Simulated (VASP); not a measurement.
Be:

```
Be
1.0
     2.07000    0.00000    0.00000
     0.00000    2.07000    0.00000
     0.00000    0.00000    2.07000
Be
1
Direct
  0.00000 0.00000 0.00000
```

This isn't the form of Be at room conditions, which is hcp.

| Item | Value |
| --- | --- |
| Program | VASP 6.6.1 |
| Task | relaxation of cell and atoms |
| Functional | LDA |
| Potentials or basis | VASP PAW LDA potentials, release 64 (Be) |
| Cutoff | 600 eV |
| k mesh | 21 × 21 × 21 |
| Occupations | fermi-dirac, width 0.1 eV |
| Spin | no spin polarisation |

At the start: pressure 10.0 GPa; volume 8.87 Å³/atom.

Q: Where does the relaxation end?

A: Over 3 steps the energy falls by 28.4 meV/atom and the volume is 9.87 Å³/atom (+11.3 %); space group Pm-3m (No. 221, to 0.1 Å) before and after.

The path:
| step | energy change (eV) | largest force (eV/Å) | pressure (GPa) | volume (Å³) |
| --- | --- | --- | --- | --- |
| 1 | 0.0000 | 0.0000 | 10.02 | 8.87 |
| 2 | -0.0267 | 0.0000 | 2.15 | 9.60 |
| 3 | -0.0284 | 0.0000 | -0.18 | 9.87 |

Final structure:
```cif
data_structure
_symmetry_space_group_name_H-M 'P 1'
_symmetry_Int_Tables_number 1
_cell_length_a 2.1452
_cell_length_b 2.1452
_cell_length_c 2.1452
_cell_angle_alpha 90.000
_cell_angle_beta 90.000
_cell_angle_gamma 90.000
_cell_volume 9.87
loop_
_atom_site_label
_atom_site_type_symbol
_atom_site_fract_x
_atom_site_fract_y
_atom_site_fract_z
_atom_site_occupancy
Be1 Be 0.00000 0.00000 0.00000 1
```

The LDA cell relaxation behind this took 6.5 s of wall time on one MPI rank of Intel Xeon 8481C. Launch command: `mpirun -np 1 vasp_std > vasp.out`. The host was shared with other jobs.
